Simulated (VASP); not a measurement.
Wanted: the native input for a VASP 6.6.1 run.

* Task: single point
* Functional: PBE
* Potentials or basis: VASP PAW PBE potentials, release 64 (Pb_d, F)
* Cutoff: 520 eV
* k mesh: 10 × 10 × 10
* Occupations: gaussian, width 0.05 eV
* Spin: no spin polarisation
* Dipole correction: no
* Further INCAR settings: ALGO = Normal; EDIFF = 1e-06; NBANDS = 21

The structure of PbF2 lies in POSCAR:

```
PbF2
1.0
    2.1210841894      1.2592687745      3.4782707660
   -2.1210841894      1.2592687745      3.4782707660
    0.0000000000     -2.4145568086      3.4415325101
Pb F
1 2
Direct
    0.0000000000      0.0000000000      0.0000000000
    0.2499510902      0.2499510902      0.2499510902
    0.7500489098      0.7500489098      0.7500489098
```

These files were run (other wordings do the same):

INCAR

```
SYSTEM = PbF2
PREC = Accurate
ENCUT = 520
EDIFF = 1E-6
ISMEAR = 0
SIGMA = 0.05
LREAL = .False.
LASPH = .True.
NELM = 60
ALGO = Normal
ISIF = 2
LWAVE = .False.
LCHARG = .False.
GGA = PE
NBANDS = 21
```

KPOINTS

```
regular mesh
0
Gamma
  10 10 10
  0 0 0
```

Potentials or basis: VASP PAW PBE potentials, release 64 (Pb_d, F).

Command:

```bash
$ cat potpaw_PBE.64/Pb_d/POTCAR potpaw_PBE.64/F/POTCAR > POTCAR
$ mpirun -np 1 vasp_std > vasp.out
```

It gave:

* Pressure: -0.2 GPa
* Largest force: 0.026 eV/Å
* Band gap on the k mesh: 4.39 eV (least direct gap 4.54 eV)

Caveat: spin-orbit coupling is left out, which moves the levels of the heavy elements.

Run time: 79 s on 1 thread of Intel(R) Xeon(R) 6975P-C (Granite Rapids) (shared host), peak memory 0.39 GiB.
